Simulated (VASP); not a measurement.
# Mg (Im-3m) in VASP: a series of runs

Runs on Mg. Level: r2SCAN. Tasks: single point, relaxation of cell and atoms.

Everything below comes from runs of VASP 6.6.1. Logs are shortened: lines on timing, memory, paths and dates and some standing lists are left out, and cuts for length are marked.

### Step 1. The cell of the first run

It takes space group Im-3m (No. 229, cubic). The conventional cell has a = 3.561 Å, b = 3.561 Å, c = 3.561 Å, α = 90.00°, β = 90.00°, γ = 90.00°. Mg (site symmetry m-3m) has 14 Mg at 3.08 to 3.56 Å within 4.1 Å.

This isn't the form of Mg at room conditions, which is hcp.

### Step 2. Single point, r2SCAN

Contents of POSCAR:

```
Mg
1.0
   -1.7803413965      1.7803413965      1.7803413965
    1.7803413965     -1.7803413965      1.7803413965
    1.7803413965      1.7803413965     -1.7803413965
Mg
1
Direct
    0.0000000000      0.0000000000      0.0000000000
```

Contents of INCAR.step1:

```
SYSTEM = Mg
  PREC = Accurate
  ENCUT = 660
  ISMEAR = -1
  SIGMA = 0.1
  LREAL = .False.
  LASPH = .True.
  NELM = 120
  NBANDS = 7
  GGA = PE
  ALGO = Normal
  EDIFF = 1E-5
  LWAVE = .True.
  LCHARG = .False.
  GGA_COMPAT = .False.
```

Contents of INCAR.step2:

```
SYSTEM = Mg
  PREC = Accurate
  ENCUT = 660
  EDIFF = 1E-6
  ISMEAR = -1
  SIGMA = 0.1
  LREAL = .False.
  LASPH = .True.
  NELM = 120
  ALGO = Normal
  ISIF = 2
  LWAVE = .False.
  LCHARG = .True.
  METAGGA = R2SCAN
  LMIXTAU = .True.
  LELF = .True.
  LVHAR = .True.
  NBANDS = 7
  ISTART = 1
  GGA_COMPAT = .False.
```

Contents of KPOINTS:

```
regular mesh
0
Gamma
  9 9 9
  0 0 0
```

Potentials or basis: VASP PAW PBE potentials, release 64 (Mg).

The run is started by

```
$ cat potpaw_PBE.64/Mg/POTCAR > POTCAR
$ cp INCAR.step1 INCAR
$ mpirun -np 1 vasp_std > vasp.out
$ cp INCAR.step2 INCAR
$ mpirun -np 1 vasp_std > vasp.out
```

OUTCAR:

```text
SYSTEM = Mg
   PREC = Accurate
   ENCUT = 660
   EDIFF = 1E-6
   ISMEAR = -1
   LREAL = .False.
   LASPH = .True.
   NELM = 120
   ISIF = 2
   METAGGA = R2SCAN
   ISTART = 1

 ion  position               nearest neighbor table
   1  0.000  0.000  0.000-

  LATTYP: Found a body centered cubic cell.
 ALAT       =     3.5606827930

  Lattice vectors:

 A1 = (  -1.7803413965,   1.7803413965,   1.7803413965)
 A2 = (   1.7803413965,  -1.7803413965,   1.7803413965)
 A3 = (   1.7803413965,   1.7803413965,  -1.7803413965)

Analysis of symmetry for initial positions (statically):
=====================================================================
 Subroutine PRICEL returns:
 Original cell was already a primitive cell.

 Routine SETGRP: Setting up the symmetry group for a
 body centered cubic supercell.

 Subroutine GETGRP returns: Found 48 space group operations
 (whereof 48 operations were pure point group operations)
 out of a pool of 48 trial point group operations.

The static configuration has the point symmetry O_h .

Analysis of symmetry for dynamics (positions and initial velocities):
=====================================================================
 Subroutine PRICEL returns:
 Original cell was already a primitive cell.

 Routine SETGRP: Setting up the symmetry group for a
 body centered cubic supercell.

 Subroutine GETGRP returns: Found 48 space group operations
 (whereof 48 operations were pure point group operations)
 out of a pool of 48 trial point group operations.

The dynamic configuration has the point symmetry O_h .

 Subroutine INISYM returns: Found 48 space group operations
 (whereof 48 operations are pure point group operations),
 and found     1 'primitive' translations

----------------------------------------------------------------------------------------

                                     Primitive cell

  volume of cell :      22.5720

  direct lattice vectors                    reciprocal lattice vectors
    -1.780341396  1.780341396  1.780341396     0.000000000  0.280845012  0.280845012
     1.780341396 -1.780341396  1.780341396     0.280845012  0.000000000  0.280845012
     1.780341396  1.780341396 -1.780341396     0.280845012  0.280845012  0.000000000

  length of vectors
     3.083641754  3.083641754  3.083641754     0.397174824  0.397174824  0.397174824

  position of ions in fractional coordinates (direct lattice)
     0.000000000  0.000000000  0.000000000

  ion indices of the primitive-cell ions
   primitive index   ion index
                 1           1

----------------------------------------------------------------------------------------

 KPOINTS: regular mesh

Automatic generation of k-mesh.
 Grid dimensions read from file:
 generate k-points for:    9    9    9

 Generating k-lattice:

  Cartesian coordinates                     Fractional coordinates (reciprocal lattice)
     0.000000000  0.031205001  0.031205001     0.111111111  0.000000000  0.000000000
     0.031205001  0.000000000  0.031205001     0.000000000  0.111111111  0.000000000
     0.031205001  0.031205001  0.000000000     0.000000000  0.000000000  0.111111111

  Length of vectors
     0.044130536  0.044130536  0.044130536

  Shift w.r.t. Gamma in fractional coordinates (k-lattice)
     0.000000000  0.000000000  0.000000000

 Subroutine IBZKPT returns following result:
 ===========================================

 Found     35 irreducible k-points:

 Following reciprocal coordinates:
            Coordinates               Weight
  0.000000  0.000000  0.000000      1.000000
  0.111111  0.000000  0.000000     12.000000
  0.222222  0.000000  0.000000     12.000000
  0.333333  0.000000  0.000000     12.000000
  0.444444  0.000000  0.000000     12.000000
  0.111111  0.111111  0.000000     24.000000
[... 16 lines left out ...]
 -0.333333  0.444444  0.111111     48.000000
 -0.444444 -0.444444  0.111111     24.000000
 [... further k-points ...]
   k-points           NKPTS =     35   k-points in BZ     NKDIM =     35   number of bands    NBANDS=      7
   number of dos      NEDOS =    301   number of ions     NIONS =      1
   total plane-waves  NPLWV =  21952
   dimension x,y,z NGX =    28 NGY =   28 NGZ =   28
   dimension x,y,z NGXF=    56 NGYF=   56 NGZF=   56
   ions per type =               1
   NGX,Y,Z   is equivalent  to a cutoff of  15.10, 15.10, 15.10 a.u.
   NGXF,Y,Z  is equivalent  to a cutoff of  30.19, 30.19, 30.19 a.u.
 SYSTEM =  Mg
   PREC   = accura    normal or accurate (medium, high low for compatibility)
   ISTART =      1    job   : 0-new  1-cont  2-samecut
   ICHARG =      0    charge: 1-file 2-atom 10-const
   ISPIN  =      1    spin polarized calculation?
   LNONCOLLINEAR =      F non collinear calculations
   LSORBIT =      F    spin-orbit coupling
   LASPH  =      T    aspherical Exc in radial PAW
   ENCUT  =  660.0 eV  48.51 Ry    6.96 a.u.   6.46  6.46  6.46*2*pi/ulx,y,z
   NELM   =    120;   NELMIN=  2; NELMDL=  0     # of ELM steps
   EDIFF  = 0.1E-05   stopping-criterion for ELM
   LREAL  =      F    real-space projection
   EDIFFG = 0.1E-04   stopping-criterion for IOM
   NSW    =      0    number of steps for IOM
   IBRION =     -1    ionic relax: 0-MD 1-quasi-New 2-CG
   NFREE  =      0    steps in history (QN), initial steepest desc. (CG)
   ISIF   =      2    stress and relaxation
   ISYM   =      2    0-nonsym 1-usesym 2-fastsym
   POTIM  = 0.5000    time-step for ionic-motion
   TEBEG  =    0.0;   TEEND  =   0.0 temperature during run
   PSTRESS=    0.0 pullay stress
   NELECT =       2.0000    total number of electrons
   NUPDOWN=      -1.0000    fix difference up-down
   EMIN   =  10.00;   EMAX   =-10.00  energy-range for DOS
   EFERMI =   0.00;   METHOD = LEGACY
   ISMEAR =    -1;   SIGMA  =   0.10  broadening in eV -4-tet -1-fermi 0-gaus
   EFERMI_NEDOS =   21; number of points for ismear=-14 and -15
   IALGO  =     38    algorithm
   IMIX   =      4    mixing-type and parameters
     AMIX     =   0.40;   BMIX     =  1.00
     AMIX_MAG =   1.60;   BMIX_MAG =  1.00
  volume/ion in A,a.u.               =      22.57       152.32
  Fermi-wavevector in a.u.,A,eV,Ry     =   0.729841  1.379199  7.247385  0.532668
  Thomas-Fermi vector in A             =   1.821663
   LORBIT       =      0    0 simple, 1 ext, 2 COOP (PROOUT), +10 PAW based schemes
   METAGGA = R2SCAN    functional components
   LHFCALC =     F    Hartree Fock is set to
   AEXX    =    0.0000 exact exchange contribution
   IVDW    =     0    specifies the selected vdW correction
   LEPSILON=     F    determine dielectric tensor
   LRPA    =     F    only Hartree local field effects (RPA)
 non-spin polarized calculation
  energy-cutoff  :      660.00
  volume of cell :       22.57
 maximum number of plane-waves:       897
 NGX is ok and might be reduce to    28

 number of electron       2.0000000 magnetization

 Free energy of the ion-electron system (eV)
  ---------------------------------------------------
  ext. energy  EPLUGINS =         0.00000000
  ---------------------------------------------------
  free energy    TOTEN  =        -4.11731036 eV

  energy without entropy =       -4.10058338  energy(sigma->0) =       -4.10894687

 E-fermi :   2.8357     XC(G=0):  -9.0947

 val. band max:        2.7663236448   @ k =  -0.4444   0.4444   0.3333
 cond. band min:       2.9428108253   @ k =   0.4444   0.0000   0.0000
 fundamental gap:      0.1764871805
 Fermi energy:         2.8356869439

 k-point     1 :       0.0000    0.0000    0.0000
  band No.  band energies     occupation
      1      -4.7237      2.00000
      2      16.7757      0.00000
      3      16.7757      0.00000
      4      16.7757      0.00000
      5      18.9507      0.00000
      6      18.9507      0.00000
      7      19.3864      0.00000

 k-point     2 :       0.1111    0.0000    0.0000
  band No.  band energies     occupation
      1      -4.4112      2.00000
      2      13.8770      0.00000
      3      15.4982      0.00000
      4      15.7322      0.00000
      5      17.1243      0.00000
      6      17.7318      0.00000
      7      19.6792      0.00000

 k-point     3 :       0.2222    0.0000    0.0000
  band No.  band energies     occupation
      1      -3.4795      2.00000
      2       9.7947      0.00000
      3      13.8363      0.00000
      4      14.4149      0.00000
      5      15.4887      0.00000
      6      16.8052      0.00000
      7      20.5567      0.00000

 k-point     4 :       0.3333    0.0000    0.0000
  band No.  band energies     occupation
      1      -1.9473      2.00000
      2       6.1057      0.00000
      3      12.6549      0.00000
      4      13.4939      0.00000
      5      14.3946      0.00000
      6      15.9331      0.00000
      7      21.7429      0.00000

 k-point     5 :       0.4444    0.0000    0.0000
  band No.  band energies     occupation
      1       0.1332      2.00000
      2       2.9428      0.51034
      3      12.0542      0.00000
      4      13.0300      0.00000
      5      13.8485      0.00000
      6      15.4296      0.00000
      7      23.0857      0.00000
[... 161 lines left out ...]
 k-point    22 :      -0.4444    0.4444    0.1111
  band No.  band energies     occupation
      1       0.4293      2.00000
      2       3.2326      0.03709
      3      10.2990      0.00000
      4      12.1371      0.00000
      5      15.3488      0.00000
      6      17.2494      0.00000
      7      19.2847      0.00000

 k-point    23 :      -0.3333    0.4444    0.1111
  band No.  band energies     occupation
      1      -0.1447      2.00000
      2       5.1838      0.00000
      3       7.9715      0.00000
      4      13.2482      0.00000
      5      15.4514      0.00000
      6      16.2929      0.00000
      7      20.1888      0.00000

 k-point    24 :      -0.4444   -0.4444    0.1111
  band No.  band energies     occupation
      1       1.8400      1.99991
      2       2.6936      1.61104
      3       7.6610      0.00000
      4      13.0383      0.00000
      5      15.3404      0.00000
      6      17.5790      0.00000
      7      18.6425      0.00000

 [... further k-points ...]

------------------------ aborting loop because EDIFF is reached ----------------------------------------

  FORCE on cell =-STRESS in cart. coord.  units (eV):
  Direction    XX          YY          ZZ          XY          YZ          ZX
  --------------------------------------------------------------------------------------
  -------------------------------------------------------------------------------------
  Total       -0.0340682     -0.0340682     -0.0340682     -0.0000000     -0.0000000     -0.0000000
  in kB       -2.4181891     -2.4181891     -2.4181891     -0.0000000     -0.0000000     -0.0000000
  external PRESSURE =      -2.4181891 kB  Pullay stress =       0.0000000 kB

 VOLUME and BASIS-vectors are now :
 -----------------------------------------------------------------------------
  energy-cutoff  :      660.00
  volume of cell :       22.57
      direct lattice vectors                 reciprocal lattice vectors
    -1.780341396  1.780341396  1.780341396     0.000000000  0.280845012  0.280845012
     1.780341396 -1.780341396  1.780341396     0.280845012  0.000000000  0.280845012
     1.780341396  1.780341396 -1.780341396     0.280845012  0.280845012  0.000000000

 POSITION                                       TOTAL-FORCE (eV/Angst)
 -----------------------------------------------------------------------------------
      0.00000      0.00000      0.00000        -0.000000      0.000000     -0.000000
 -----------------------------------------------------------------------------------
    total drift:                               -0.000000     -0.000000     -0.000000

  FREE ENERGIE OF THE ION-ELECTRON SYSTEM (eV)
  ---------------------------------------------------
  free  energy   TOTEN  =        -4.1173103607 eV

  energy  without entropy=       -4.1005833762  energy(sigma->0) =       -4.10894687
```

It took 56 s on 1 thread of Intel Xeon 8259CL, shared host; peak memory 0.16 GiB.

Results:

```
Free energy            : -4.1173 eV
Pressure               : -0.2 GPa
Band gap on the k mesh : zero (bands 1 and 2 overlap by 2.63 eV)
```

Caveat: the PAW data sets were made with another functional, which shifts forces and pressure a little.

### Step 3. Relaxation of cell and atoms, r2SCAN

This run uses another cell than the first one, of 23.33 Å³/atom.

Contents of POSCAR:

```
Mg
1.0
   -1.8000000000      1.8000000000      1.8000000000
    1.8000000000     -1.8000000000      1.8000000000
    1.8000000000      1.8000000000     -1.8000000000
Mg
1
Direct
    0.0000000000      0.0000000000      0.0000000000
```

Contents of INCAR.step1:

```
SYSTEM = Mg
PREC     = Accurate       ! precision mode
ENCUT    = 660            ! plane-wave cutoff, eV
ISMEAR   = -1             ! smearing method
SIGMA    = 0.1            ! smearing width, eV
LREAL    = .FALSE.        ! projectors in reciprocal space
LASPH    = .TRUE.         ! aspherical terms in the spheres
NELM     = 120            ! most SCF steps
GGA      = PE             ! functional
ALGO     = Normal         ! electronic algorithm
EDIFF    = 1E-5           ! SCF threshold, eV
LWAVE    = .TRUE.         ! write WAVECAR
LCHARG   = .FALSE.        ! write CHGCAR
GGA_COMPAT= .FALSE.      
IBRION   = 2              ! ionic algorithm
ISIF     = 3              ! what is computed and relaxed
EDIFFG   = -0.005         ! ionic threshold
NELMIN   = 4            
NSW      = 100            ! ionic steps
```

Contents of INCAR.step2:

```
SYSTEM = Mg
PREC     = Accurate       ! precision mode
ENCUT    = 660            ! plane-wave cutoff, eV
EDIFF    = 1E-7           ! SCF threshold, eV
ISMEAR   = -1             ! smearing method
SIGMA    = 0.1            ! smearing width, eV
LREAL    = .FALSE.        ! projectors in reciprocal space
LASPH    = .TRUE.         ! aspherical terms in the spheres
NELM     = 120            ! most SCF steps
ALGO     = Normal         ! electronic algorithm
ISIF     = 3              ! what is computed and relaxed
LWAVE    = .FALSE.        ! write WAVECAR
LCHARG   = .FALSE.        ! write CHGCAR
METAGGA  = R2SCAN         ! meta-GGA
LMIXTAU  = .TRUE.       
IBRION   = 2              ! ionic algorithm
NSW      = 80             ! ionic steps
EDIFFG   = -0.02          ! ionic threshold
ISTART   = 1            
GGA_COMPAT= .FALSE.      
NELMIN   = 4
```

Contents of KPOINTS:

```
Automatic mesh
0
G
  9 9 9
  0 0 0
```

Potentials or basis: VASP PAW PBE potentials, release 64 (Mg).

The run is started by

```
$ cat potpaw_PBE.64/Mg/POTCAR > POTCAR
$ cp INCAR.step1 INCAR
$ mpirun -np 1 vasp_std > vasp.out
$ cp INCAR.step2 INCAR
$ mpirun -np 1 vasp_std > vasp.out
```

Run time: 2.3 min. Hardware: 1 thread of Intel Xeon 8259CL, shared host; peak memory 0.17 GiB.

Results (log left out):

| Quantity | Value |
| --- | --- |
| Free energy | -4.1174 eV |
| Relaxed volume | 22.44 Å³/atom |
| Relaxed cell | a = 3.078 Å, b = 3.078 Å, c = 3.078 Å, α = 109.47°, β = 109.47°, γ = 109.47° |
| Space group after relaxing (to 0.1 Å) | Im-3m (No. 229) |
| Energy gained by relaxing | 4.2 meV/atom |
| Ionic steps | 3 |
| Pressure after relaxing | 0.0 GPa |
| Band gap on the k mesh | zero (bands 1 and 2 overlap by 2.63 eV) |

Step by step:
| step | energy change (eV) | largest force (eV/Å) | pressure (GPa) | volume (Å³) |
| --- | --- | --- | --- | --- |
| 1 | 0.0000 | 0.0000 | -1.43 | 23.33 |
| 2 | -0.0039 | 0.0000 | -0.35 | 22.63 |
| 3 | -0.0042 | 0.0000 | -0.02 | 22.44 |

Final structure:
```
Mg
1.0
    -1.77687    1.77687    1.77687
     1.77687   -1.77687    1.77687
     1.77687    1.77687   -1.77687
Mg
1
Cartesian
  0.0000 0.0000 0.0000
```

Levels at points of the mesh, in eV from the Fermi level:
```
           k point  band 1  band 2  band 3  band 4  band 5
(0.00, 0.00, 0.00)   -7.59   13.98   13.98   13.98   16.16
```

Caveat: the PAW data sets were made with another functional, which shifts forces and pressure a little.

The gap in the log of VASP goes by the Fermi energy; the results here count the filled bands.